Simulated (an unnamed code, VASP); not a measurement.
Two plane-wave programs on TePb

```xyz
2
Lattice="0.0000 3.3332 3.2597 3.3332 0.0000 3.2597 3.3332 3.3332 0.0000" Properties=species:S:1:pos:R:3 pbc="T T T"
Pb    0.0000    0.0000    0.0000
Te    3.3332    3.3332    3.2597
```

Change from the starting cell: epitaxial_xy strain +2.0%.

Alike in both runs: task single point; functional r2SCAN; k mesh 8 × 8 × 8; no spin polarisation.

|  | VASP | unnamed code |
| --- | --- | --- |
| version | VASP 6.6.1 | unnamed code |
| potentials or method | VASP PAW PBE potentials, release 64 (Pb_d, Te) | plane waves, PAW |
| plane-wave cutoff (eV) | 550 | 500 |
| occupations | gaussian, width 0.01 eV | fixed |
| valence electrons in the cell | 20 | 30 |

The unnamed code gave:

```
gap on the k mesh at the Fermi level (eV)                     : 1.13
pressure (GPa)                                                : -1.4
traceless stress, the component that is largest in VASP (GPa) : 1.40
```

Question: Estimate VASP's values.

Answer: gap on the k mesh at the Fermi level (eV): 1.14; pressure (GPa): -1.4; traceless stress, the component that is largest in VASP (GPa): 1.41.

VASP's potentials were made for PBE, not for r2SCAN. VASP's potentials hold 20 valence electrons a cell and the unnamed code's 30, so a difference there can come from the potentials and not from the codes.

Spin-orbit coupling is off throughout.

Time and hardware:

- unnamed code: 5.9 s of wall time on 2 threads of an AMD EPYC 7R13 (Zen 3), started by `dft run input.yaml --threads 2 --pin off --max-ram 29491MiB --backend cpu --events-out ev --progress --plain --runs-dir out`.

Each run was timed once on a host shared with other jobs, which can slow it. A time includes anything else that the run computed. The unnamed code was a development build.
